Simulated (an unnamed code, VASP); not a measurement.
## Two plane-wave programs on NbBiF

```xyz
3
Lattice="3.7483 0.0000 0.0000 0.0000 3.7873 0.0000 0.0000 0.0000 3.8663" Properties=species:S:1:pos:R:3 pbc="T T T"
Nb    1.8741    1.8937    0.0000
Bi    0.0000    0.0000    0.0000
F     1.8741    1.8937    1.9332
```

Change from the starting cell: species swapped into the ErCoC type (Pmmm, No. 47).

Alike in both runs: task relaxation of cell and atoms; functional PBE; k mesh 4 × 4 × 4; occupations gaussian, width 0.1 eV; no spin polarisation.

|  | VASP | unnamed code |
| --- | --- | --- |
| version | VASP 6.6.1 | unnamed code |
| potentials or method | VASP PAW PBE potentials, release 64 (Nb_sv, Bi_d, F), cutoff 600 eV | scalar-relativistic, plane waves, PAW |
| valence electrons in the cell | 35 | 35 |

The unnamed code gave:

| Property | Result |
| --- | --- |
| gap on the k mesh at the Fermi level, each at its own relaxed structure (eV) | none |
| relaxed volume (Å³/atom) | 22.65 |
| relaxed cell length with the largest relative difference (Å) | 4.097 |

**Question.** Which values does VASP return?

**Answer.** gap on the k mesh at the Fermi level, each at its own relaxed structure (eV): none; relaxed volume (Å³/atom): 22.55; relaxed cell length with the largest relative difference (Å): 4.088.

A gap of «none» marks a metal or a gap that the smearing closes.

The k mesh is coarse, so the values compare programs but aren't converged. Spin-orbit coupling is off throughout. Noted on VASP's run: the volume moved by over 15 %.

Time and hardware:

|  | VASP | unnamed code |
| --- | --- | --- |
| wall time | not given | 17 s |
| run on | 1 core | 1 thread |
| processor | Intel Xeon Platinum 8259CL (Skylake/Cascade Lake) | Arm Neoverse V2 |
| launch command | `mpirun -np 1 vasp_std > vasp.out` | `dft run input.yaml --threads 1 --pin off --max-ram 2560MiB --backend cpu --events-out ev --progress --plain --runs-dir out` |

Each run was timed once on a host shared with other jobs, which can slow it. The unnamed code's time covers its whole relaxation, of 8 steps. The unnamed code was a development build.
